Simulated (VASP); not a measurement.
Input of a VASP 6.6.1 run:

The input INCAR:

```
ALGO = Normal
DIPOL = 0.5 0.5 0.500
EDIFF = 1E-6
ENCUT = 400
GGA = PS
GGA_COMPAT = F
IDIPOL = 3
ISIF = 2
ISMEAR = -1
LASPH = T
LCHARG = F
LDIPOL = T
LREAL = F
LWAVE = F
NBANDS = 36
NELM = 120
NELMDL = -8
PREC = Accurate
SIGMA = 0.1
```

The input KPOINTS:

```
k-points
0
Gamma
  8 8 1
```

POSCAR

```
W
1.0
    2.7407019351      0.0000000000      0.0000000000
   -0.9135673117      2.5839585647      0.0000000000
    0.0000000000      0.0000000000     18.7133212781
W
4
Direct
    0.0000000000      0.0000000000      0.3206272105
    0.5000000000      0.5000000000      0.4402090702
    0.0000000000      1.0000000000      0.5597909298
    0.5000000000      0.5000000000      0.6793727895
```

Potentials or basis: VASP PAW PBE potentials, release 64 (W_sv).

The run is started by

```bash
$ cat potpaw_PBE.64/W_sv/POTCAR > POTCAR
$ mpirun -np 1 vasp_std > vasp.out
```

Task: What does it give for the largest force?

Result: 0.789 eV/Å.

Task: Predict the band gap on the k mesh.

Result: Zero (bands 28 and 29 overlap by 1.81 eV).

Forces on the atoms (eV/Å):
```
W    0.000  0.000  0.789
W    0.000  0.000 -0.649
W    0.000  0.000  0.649
W    0.000  0.000 -0.789
```

Caveat: the PAW data sets were made with another functional, which shifts forces and pressure a little; spin-orbit coupling is left out, which moves the levels of the heavy elements.

Run time: the PBEsol single point behind this (4 atoms in its input) took 2.1 min of wall time on one MPI rank of Intel Xeon 8481C. The host was shared with other jobs, which can slow a run.
